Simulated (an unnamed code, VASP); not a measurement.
Two plane-wave programs on Bi2Te3

The input INCAR:

```
PREC = Accurate
ENCUT = 500
EDIFF = 1E-7
ISMEAR = 0
SIGMA = 0.01
LREAL = False
LASPH = True
NELM = 120
ALGO = Normal
ISIF = 3
LWAVE = False
LCHARG = False
GGA = PS
IBRION = 2
NSW = 100
EDIFFG = -0.005
GGA_COMPAT = False
NELMIN = 4
KPAR = 8
```

The input KPOINTS:

```
Automatic mesh
0
Gamma
  9 9 9
```

The input POSCAR:

```
Bi2Te3
1.0
    2.1930000000      1.2661291403     10.1656666667
   -2.1930000000      1.2661291403     10.1656666667
    0.0000000000     -2.5322582807     10.1656666667
Bi Te
2 3
Direct
    0.4000000000      0.4000000000      0.4000000000
    0.6000000000      0.6000000000      0.6000000000
    0.0000000000      0.0000000000      0.0000000000
    0.2095000000      0.2095000000      0.2095000000
    0.7905000000      0.7905000000      0.7905000000
```

Input for the unnamed code:

```yaml
crystal:
  lattice:
    - [2.193, 1.2661291403, 10.1656666667]
    - [-2.193, 1.2661291403, 10.1656666667]
    - [0.0, -2.5322582807, 10.1656666667]
  atoms:
    - { symbol: Bi, position: [0.4, 0.4, 0.4] }
    - { symbol: Bi, position: [0.6, 0.6, 0.6] }
    - { symbol: Te, position: [0.0, 0.0, 0.0] }
    - { symbol: Te, position: [0.2095, 0.2095, 0.2095] }
    - { symbol: Te, position: [0.7905, 0.7905, 0.7905] }
basis:
  ecutwfc: 420
kpoints:
  mp_grid: { grid: [9, 9, 9] }
hamiltonian:
  xc: pbesol
scf:
  occupations: { method: gaussian, width: 0.01 }
output:
  forces: true
  stress: true
  eigenvalues: true
relax:
  adjacent_minimum: "off"
  f_tol: 0.005
  max_steps: 80
  cell: { stress_tol: 0.05 }
```

Alike in both runs: task relaxation of cell and atoms; functional PBEsol; k mesh 9 × 9 × 9; occupations gaussian, width 0.01 eV; no spin polarisation.

```csv
,VASP,unnamed code
version,VASP 6.6.1,unnamed code
potentials or method,"VASP PAW PBE potentials, release 64 (Bi_d, Te)","scalar-relativistic, plane waves, PAW"
plane-wave cutoff (eV),500,420
valence electrons in the cell,48,78
```

The unnamed code gave:

```
gap on the k mesh at the Fermi level, each at its own relaxed structure (eV)  : 0.21
relaxed volume (Å³/atom)                                                      : 33.60
relaxed length of the cell vector where the two differ most in proportion (Å) : 10.415
```

Task: Estimate VASP's values.

Result: gap on the k mesh at the Fermi level, each at its own relaxed structure (eV): 0.20; relaxed volume (Å³/atom): 33.55; relaxed length of the cell vector where the two differ most in proportion (Å): 10.397.

VASP's potentials were made for PBE, not for PBEsol. VASP's potentials hold 48 valence electrons a cell and the unnamed code's 78, so a difference there can come from the potentials and not from the codes.

Spin-orbit coupling is off throughout.

Time and hardware:

- unnamed code: 94 s of wall time on 2 threads of an Intel Xeon Platinum 8259CL (Skylake/Cascade Lake), started by `dft run input.yaml --threads 2 --pin off --max-ram 5120MiB --backend cpu --events-out ev --progress --plain --runs-dir out`.

Each run was timed once on a host shared with other jobs, which can slow it. The unnamed code's time covers its whole relaxation, of 4 steps. The unnamed code was a development build.
